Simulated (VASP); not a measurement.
# SiNi (Pnma) in VASP: further runs

SiNi is run at these levels: PBEsol+D4, revPBE+D3(BJ), PBEsol; tasks: single point.

Program: VASP 6.6.1. These are calculated values, not measurements. Logs are shortened: lines on timing, memory, paths and dates and some standing lists are left out, and cuts for length are marked.

## 1. The cell of the first run

It takes space group Pnma (No. 62, orthorhombic). The conventional cell has a = 5.038 Å, b = 3.366 Å, c = 5.465 Å, α = 90.00°, β = 90.00°, γ = 90.00°. Within 3.0 Å of Ni (site symmetry m) lie 6 Si at 2.25 to 2.36 Å and 4 Ni at 2.61 to 2.65 Å. Si (site symmetry m) has 6 Ni at 2.25 to 2.36 Å and 4 Si at 2.64 to 3.07 Å within 3.1 Å.

## 2. Single point, PBEsol+D4, collinear spin, ferromagnetic start

File INCAR:

```
SYSTEM = SiNi
PREC = Accurate
ENCUT = 520
EDIFF = 1E-6
ISMEAR = -1
SIGMA = 0.05
LREAL = .False.
LASPH = .True.
NELM = 150
ALGO = Normal
ISIF = 2
LWAVE = .False.
LCHARG = .False.
ISPIN = 2
MAGMOM = 1 1 1 1 0 0 0 0
LORBIT = 11
LMAXMIX = 4
GGA = PS
IVDW = 13
NBANDS = 42
```

File KPOINTS:

```
Automatic mesh
0
Gamma
  5 8 5
  0 0 0
```

File POSCAR:

```
SiNi
1.0
    5.0375319273      0.0000000000      0.0000000000
    0.0000000000      3.3655371389      0.0000000000
    0.0000000000      0.0000000000      5.4649478750
Ni Si
4 4
Direct
    0.9896423706      0.7500000000      0.8135381291
    0.5103576294      0.2500000000      0.3135381291
    0.4896423706      0.7500000000      0.6864618709
    0.0103576294      0.2500000000      0.1864618709
    0.6777655944      0.2500000000      0.9107945525
    0.8222344056      0.7500000000      0.4107945525
    0.1777655944      0.2500000000      0.5892054475
    0.3222344056      0.7500000000      0.0892054475
```

Potentials or basis: VASP PAW PBE potentials, release 64 (Ni, Si).

The run is started by

```
$ cat potpaw_PBE.64/Ni/POTCAR potpaw_PBE.64/Si/POTCAR > POTCAR
$ mpirun -np 1 vasp_std > vasp.out
```

OUTCAR:

```text
SYSTEM = SiNi
   PREC = Accurate
   ENCUT = 520
   EDIFF = 1E-6
   ISMEAR = -1
   LREAL = .False.
   LASPH = .True.
   NELM = 150
   ISIF = 2
   ISPIN = 2
   LORBIT = 11
   GGA = PS
   IVDW = 13

 ion  position               nearest neighbor table
   1  0.990  0.750  0.814-   8 2.25   7 2.29   7 2.29   6 2.36   5 2.36   5 2.36   3 2.61   3 2.61
                             4 2.65   4 2.65
   2  0.510  0.250  0.314-   7 2.25   8 2.29   8 2.29   5 2.36   6 2.36   6 2.36   4 2.61   4 2.61
                             3 2.65   3 2.65
   3  0.490  0.750  0.686-   6 2.25   5 2.29   5 2.29   8 2.36   7 2.36   7 2.36   1 2.61   1 2.61
                             2 2.65   2 2.65
   4  0.010  0.250  0.186-   5 2.25   6 2.29   6 2.29   7 2.36   8 2.36   8 2.36   2 2.61   2 2.61
                             1 2.65   1 2.65
   5  0.678  0.250  0.911-   4 2.25   3 2.29   3 2.29   2 2.36   1 2.36   1 2.36   8 2.64   8 2.64
                             7 3.07   7 3.07
   6  0.822  0.750  0.411-   3 2.25   4 2.29   4 2.29   1 2.36   2 2.36   2 2.36   7 2.64   7 2.64
                             8 3.07   8 3.07
   7  0.178  0.250  0.589-   2 2.25   1 2.29   1 2.29   4 2.36   3 2.36   3 2.36   6 2.64   6 2.64
                             5 3.07   5 3.07
   8  0.322  0.750  0.089-   1 2.25   2 2.29   2 2.29   3 2.36   4 2.36   4 2.36   5 2.64   5 2.64
                             6 3.07   6 3.07

  LATTYP: Found a simple orthorhombic cell.
 ALAT       =     3.3655371389
 B/A-ratio  =     1.4967987930
 C/A-ratio  =     1.6237966332

  Lattice vectors:

 A1 = (   0.0000000000,  -3.3655371389,   0.0000000000)
 A2 = (   5.0375319273,   0.0000000000,   0.0000000000)
 A3 = (   0.0000000000,   0.0000000000,   5.4649478750)

Analysis of symmetry for initial positions (statically):
=====================================================================
 Subroutine PRICEL returns:
 Original cell was already a primitive cell.

 Routine SETGRP: Setting up the symmetry group for a
 simple orthorhombic supercell.

 Subroutine GETGRP returns: Found  8 space group operations
 (whereof  2 operations were pure point group operations)
 out of a pool of  8 trial point group operations.

The static configuration has the point symmetry S_2 .
 The point group associated with its full space group is D_2h.

Analysis of symmetry for dynamics (positions and initial velocities):
=====================================================================
 Subroutine PRICEL returns:
 Original cell was already a primitive cell.

 Routine SETGRP: Setting up the symmetry group for a
 simple orthorhombic supercell.

 Subroutine GETGRP returns: Found  8 space group operations
 (whereof  2 operations were pure point group operations)
 out of a pool of  8 trial point group operations.

The dynamic configuration has the point symmetry S_2 .
 The point group associated with its full space group is D_2h.

Analysis of structural, dynamic, and magnetic symmetry:
=====================================================================
 Subroutine PRICEL returns:
 Original cell was already a primitive cell.

 Routine SETGRP: Setting up the symmetry group for a
 simple orthorhombic supercell.

 Subroutine GETGRP returns: Found  8 space group operations
 (whereof  2 operations were pure point group operations)
 out of a pool of  8 trial point group operations.

The overall configuration has the point symmetry S_2 .
 The point group associated with its full space group is D_2h.

 Subroutine INISYM returns: Found  8 space group operations
 (whereof  2 operations are pure point group operations),
 and found     1 'primitive' translations

----------------------------------------------------------------------------------------

                                     Primitive cell

  volume of cell :      92.6527

  direct lattice vectors                    reciprocal lattice vectors
     5.037531927  0.000000000  0.000000000     0.198509908  0.000000000  0.000000000
     0.000000000  3.365537139  0.000000000     0.000000000  0.297129391  0.000000000
     0.000000000  0.000000000  5.464947875     0.000000000  0.000000000  0.182984362

  length of vectors
     5.037531927  3.365537139  5.464947875     0.198509908  0.297129391  0.182984362

  position of ions in fractional coordinates (direct lattice)
     0.989642371  0.750000000  0.813538129
     0.510357629  0.250000000  0.313538129
     0.489642371  0.750000000  0.686461871
     0.010357629  0.250000000  0.186461871
     0.677765594  0.250000000  0.910794553
     0.822234406  0.750000000  0.410794553
[... 79 lines left out ...]
   ISPIN  =      2    spin polarized calculation?
   LNONCOLLINEAR =      F non collinear calculations
   LSORBIT =      F    spin-orbit coupling
   LASPH  =      T    aspherical Exc in radial PAW
   ENCUT  =  520.0 eV  38.22 Ry    6.18 a.u.   9.37  6.26 10.16*2*pi/ulx,y,z
   NELM   =    150;   NELMIN=  2; NELMDL= -5     # of ELM steps
   EDIFF  = 0.1E-05   stopping-criterion for ELM
   LREAL  =      F    real-space projection
   EDIFFG = 0.1E-04   stopping-criterion for IOM
   NSW    =      0    number of steps for IOM
   IBRION =     -1    ionic relax: 0-MD 1-quasi-New 2-CG
   NFREE  =      0    steps in history (QN), initial steepest desc. (CG)
   ISIF   =      2    stress and relaxation
   ISYM   =      2    0-nonsym 1-usesym 2-fastsym
   POTIM  = 0.5000    time-step for ionic-motion
   TEBEG  =    0.0;   TEEND  =   0.0 temperature during run
   PSTRESS=    0.0 pullay stress
   NELECT =      56.0000    total number of electrons
   NUPDOWN=      -1.0000    fix difference up-down
   EMIN   =  10.00;   EMAX   =-10.00  energy-range for DOS
   EFERMI =   0.00;   METHOD = LEGACY
   ISMEAR =    -1;   SIGMA  =   0.05  broadening in eV -4-tet -1-fermi 0-gaus
   EFERMI_NEDOS =   21; number of points for ismear=-14 and -15
   IALGO  =     38    algorithm
   IMIX   =      4    mixing-type and parameters
     AMIX     =   0.40;   BMIX     =  1.00
     AMIX_MAG =   1.60;   BMIX_MAG =  1.00
  volume/ion in A,a.u.               =      11.58        78.16
  Fermi-wavevector in a.u.,A,eV,Ry     =   1.384155  2.615674 26.067204  1.915885
  Thomas-Fermi vector in A             =   2.508686
   LORBIT       =     11    0 simple, 1 ext, 2 COOP (PROOUT), +10 PAW based schemes
   GGA     = PS    functional components
   LHFCALC =     F    Hartree Fock is set to
   AEXX    =    0.0000 exact exchange contribution
   IVDW    =    13    specifies the selected vdW correction
   LEPSILON=     F    determine dielectric tensor
   LRPA    =     F    only Hartree local field effects (RPA)
 spin polarized calculation
  energy-cutoff  :      520.00
  volume of cell :       92.65
 maximum number of plane-waves:      2514
 NGX is ok and might be reduce to    40

 number of electron      56.0000009 magnetization       0.0001821

 number of electron      56.0000009 magnetization      -0.0000163

 Free energy of the ion-electron system (eV)
  ---------------------------------------------------
  ext. energy  EPLUGINS =         0.00000000
  ---------------------------------------------------
  free energy    TOTEN  =       -52.26206293 eV

  energy without entropy =      -52.25041517  energy(sigma->0) =      -52.25623905

 E-fermi :  11.0103     XC(G=0): -12.5507

 val. band max:       10.9255531708   @ k =   0.2000   0.5000   0.0000
 cond. band min:      11.0448451058   @ k =   0.2000   0.2500   0.2000
 fundamental gap:      0.1192919350
 Fermi energy:        11.0102780674

 spin component 1

 k-point     1 :       0.0000    0.0000    0.0000
  band No.  band energies     occupation
      1      -2.3914      1.00000
      2       1.2507      1.00000
      3       2.3441      1.00000
      4       3.0962      1.00000
      5       4.2273      1.00000
      6       4.7878      1.00000
[... 1021 lines left out ...]
     39      18.5302      0.00000
     40      18.8965      0.00000

 [... further k-points ...]

 spin component 2

 k-point     1 :       0.0000    0.0000    0.0000
  band No.  band energies     occupation
      1      -2.3914      1.00000
      2       1.2507      1.00000
      3       2.3440      1.00000
      4       3.0962      1.00000
      5       4.2273      1.00000
      6       4.7878      1.00000
[... 1021 lines left out ...]
     39      18.5302      0.00000
     40      18.8965      0.00000

 [... further k-points ...]

 [bands above 40 left out]

------------------------ aborting loop because EDIFF is reached ----------------------------------------

  DFT-D4 for vdW energy calculation

  Edisp (eV):   -2.25938

  FORCE on cell =-STRESS in cart. coord.  units (eV):
  Direction    XX          YY          ZZ          XY          YZ          ZX
  --------------------------------------------------------------------------------------
  -------------------------------------------------------------------------------------
  Total       0.15786     0.09159     0.11951     0.00000     0.00000     0.00000
  in kB       2.72983     1.58376     2.06666     0.00000     0.00000     0.00000
  external pressure =        2.13 kB  Pullay stress =        0.00 kB

 VOLUME and BASIS-vectors are now :
 -----------------------------------------------------------------------------
  energy-cutoff  :      520.00
  volume of cell :       92.65
      direct lattice vectors                 reciprocal lattice vectors
     5.037531927  0.000000000  0.000000000     0.198509908  0.000000000  0.000000000
     0.000000000  3.365537139  0.000000000     0.000000000  0.297129391  0.000000000
     0.000000000  0.000000000  5.464947875     0.000000000  0.000000000  0.182984362

 POSITION                                       TOTAL-FORCE (eV/Angst)
 -----------------------------------------------------------------------------------
      4.98536      2.52415      4.44594        -0.015490     -0.000000     -0.001518
      2.57094      0.84138      1.71347         0.015490     -0.000000     -0.001518
      2.46659      2.52415      3.75148        -0.015490     -0.000000      0.001518
      0.05218      0.84138      1.01900         0.015490     -0.000000      0.001518
      3.41427      0.84138      4.97744         0.000609      0.000000     -0.004546
      4.14203      2.52415      2.24497        -0.000609      0.000000     -0.004546
      0.89550      0.84138      3.21998         0.000609      0.000000      0.004546
      1.62327      2.52415      0.48750        -0.000609      0.000000      0.004546
 -----------------------------------------------------------------------------------
    total drift:                               -0.000000      0.000000     -0.000000

  FREE ENERGIE OF THE ION-ELECTRON SYSTEM (eV)
  ---------------------------------------------------
  free  energy   TOTEN  =       -54.5214435682 eV

  energy  without entropy=      -54.5097957998  energy(sigma->0) =      -54.51561968

 total charge

# of ion       s       p       d       tot
------------------------------------------
    1        0.524   0.698   8.479   9.701
    2        0.524   0.698   8.479   9.701
    3        0.524   0.698   8.479   9.701
    4        0.524   0.698   8.479   9.701
    5        0.759   0.872   0.000   1.632
    6        0.759   0.872   0.000   1.632
    7        0.759   0.872   0.000   1.632
    8        0.759   0.872   0.000   1.632
--------------------------------------------------
tot          5.134   6.281  33.917  45.331

 magnetization (x)

# of ion       s       p       d       tot
------------------------------------------
    1        0.000  -0.000   0.000   0.000
    2        0.000  -0.000   0.000   0.000
    3        0.000  -0.000   0.000   0.000
    4        0.000  -0.000   0.000   0.000
    5       -0.000  -0.000   0.000  -0.000
    6       -0.000  -0.000   0.000  -0.000
    7       -0.000  -0.000   0.000  -0.000
    8       -0.000  -0.000   0.000  -0.000
--------------------------------------------------
tot         -0.000  -0.000   0.000   0.000
```

It took 12 min on 1 thread of Intel Xeon 8259CL, shared host; peak memory 0.39 GiB.

Results:

```
Free energy                                           : -54.5214 eV
Pressure                                              : 0.2 GPa
Largest force                                         : 0.016 eV/Å
Band gap on the k mesh                                : zero (filled and empty bands overlap)
Net moment                                            : 0.00 μB per cell
Valence electrons inside the program's atomic spheres : Ni 9.70; Si 1.63
Dispersion energy per atom                            : -0.282 eV
```

Forces in eV/Å, atoms in the order of the input:
```
Ni  -0.015  0.000 -0.002
Ni   0.015  0.000 -0.002
Ni  -0.015  0.000  0.002
Ni   0.015  0.000  0.002
Si   0.001  0.000 -0.005
Si  -0.001  0.000 -0.005
Si   0.001  0.000  0.005
Si  -0.001  0.000  0.005
```

Stress tensor (GPa, compression positive):
```
0.27 0.00 0.00
0.00 0.16 0.00
0.00 0.00 0.21
```

Caveat: the moments typed at the start vanished in this run; the PAW data sets were made with another functional, which shifts forces and pressure a little.

## 3. Single point, revPBE+D3(BJ), collinear spin, ferromagnetic start

File INCAR:

```
  PREC = Accurate
  ENCUT = 520
  EDIFF = 1E-6
  ISMEAR = -1
  SIGMA = 0.05
  LREAL = F
  LASPH = T
  NELM = 150
  ALGO = Normal
  ISIF = 2
  LWAVE = F
  LCHARG = F
  ISPIN = 2
  MAGMOM = 1 1 1 1 0 0 0 0
  LORBIT = 11
  LMAXMIX = 4
  GGA = RE
  IVDW = 12
  NBANDS = 42
```

File KPOINTS:

```
regular mesh
0
Gamma
  5 8 5
```

File POSCAR:

```
SiNi
1.0
    5.0410300820      0.0000000000      0.0000000000
    0.0000000000      3.3548359655      0.0000000000
    0.0000000000      0.0000000000      5.4727692260
Ni Si
4 4
Direct
    0.9888791147      0.7500000000      0.8142050538
    0.5111208853      0.2500000000      0.3142050538
    0.4888791147      0.7500000000      0.6857949462
    0.0111208853      0.2500000000      0.1857949462
    0.6756441909      0.2500000000      0.9120033960
    0.8243558091      0.7500000000      0.4120033960
    0.1756441909      0.2500000000      0.5879966040
    0.3243558091      0.7500000000      0.0879966040
```

Potentials or basis: VASP PAW PBE potentials, release 64 (Ni, Si).

The run is started by

```
$ cat potpaw_PBE.64/Ni/POTCAR potpaw_PBE.64/Si/POTCAR > POTCAR
$ mpirun -np 1 vasp_std > vasp.out
```

Run time: 3.8 min. Hardware: 1 thread of AMD EPYC 9R45 (Zen 5), shared host; peak memory 0.37 GiB.

It converged, with:

| Property | Result |
| --- | --- |
| Free energy | -52.2793 eV |
| Pressure | -0.2 GPa |
| Largest force | 0.009 eV/Å |
| Band gap on the k mesh | zero (filled and empty bands overlap) |
| Net moment | 0.00 μB per cell |
| Valence electrons inside the program's atomic spheres | Ni 9.68; Si 1.64 |
| Dispersion energy per atom | -0.948 eV |

Forces on the atoms (eV/Å):
```
Ni  -0.009  0.000  0.002
Ni   0.009  0.000  0.002
Ni  -0.009  0.000 -0.002
Ni   0.009  0.000 -0.002
Si  -0.004  0.000 -0.003
Si   0.004  0.000 -0.003
Si  -0.004  0.000  0.003
Si   0.004  0.000  0.003
```

Levels at points of the mesh, in eV from the Fermi level:
Spin up:
| k point | band 24 | band 25 | band 26 | band 27 | band 28 | band 29 | band 30 | band 31 | band 32 | band 33 |
| --- | --- | --- | --- | --- | --- | --- | --- | --- | --- | --- |
| (0.00, 0.00, 0.00) | -2.09 | -1.76 | -1.48 | -1.17 | -0.94 | 0.65 | 1.44 | 3.20 | 3.80 | 3.90 |
| (0.00, 0.50, 0.00) | -2.28 | -2.08 | -2.08 | -1.45 | -1.45 | -0.62 | -0.62 | 2.11 | 2.11 | 2.65 |
Spin down:
```tsv
k point	band 24	band 25	band 26	band 27	band 28	band 29	band 30	band 31	band 32	band 33
(0.00, 0.00, 0.00)	-2.09	-1.76	-1.48	-1.17	-0.94	0.65	1.44	3.20	3.80	3.90
(0.00, 0.50, 0.00)	-2.28	-2.08	-2.08	-1.45	-1.45	-0.62	-0.62	2.11	2.11	2.65
```

Caveat: the moments typed at the start vanished in this run; the PAW data sets were made with another functional, which shifts forces and pressure a little.

[end of part 1 of 3]

The gap in the log of VASP goes by the Fermi energy; the results here count the filled bands.